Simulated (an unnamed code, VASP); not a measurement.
Rb in VASP and in the unnamed code

```
Rb
1.0
    -2.86772    2.86772    2.86772
     2.86772   -2.86772    2.86772
     2.86772    2.86772   -2.86772
Rb
1
Direct
  0.00000 0.00000 0.00000
```

Alike in both runs: task single point; functional r2SCAN; k mesh 8 × 8 × 8; occupations methfessel-paxton of order 1, width 0.1 eV; no spin polarisation.

|  | VASP | unnamed code |
| --- | --- | --- |
| version | VASP 6.6.1 | unnamed code |
| potentials or method | VASP PAW PBE potentials, release 64 (Rb_sv) | plane waves (500 eV) with PAW, scalar-relativistic |
| plane-wave cutoff (eV) | 520 | 500 |
| valence electrons in the cell | 9 | 9 |

|  | VASP | unnamed code | unnamed code less VASP |
| --- | --- | --- | --- |
| pressure (GPa) | 0.0 | 0.0 | -0.01 |

VASP's potentials were made for PBE, not for r2SCAN.

Run times:

|  | VASP | unnamed code |
| --- | --- | --- |
| wall time | not given | 3.2 s |
| run on | 1 core | 2 threads |
| processor | Intel Xeon 6975P-C (Granite Rapids) | Arm Neoverse V1 |
| launch command | `mpirun -np 1 vasp_std > vasp.out` | `dft run input.yaml --threads 2 --pin off --max-ram 5120MiB --backend cpu --events-out ev --progress --plain --runs-dir out` |

Each time is that of a single run on a shared host, so it is rough. A time includes anything else that the run computed. The unnamed code was a development build.
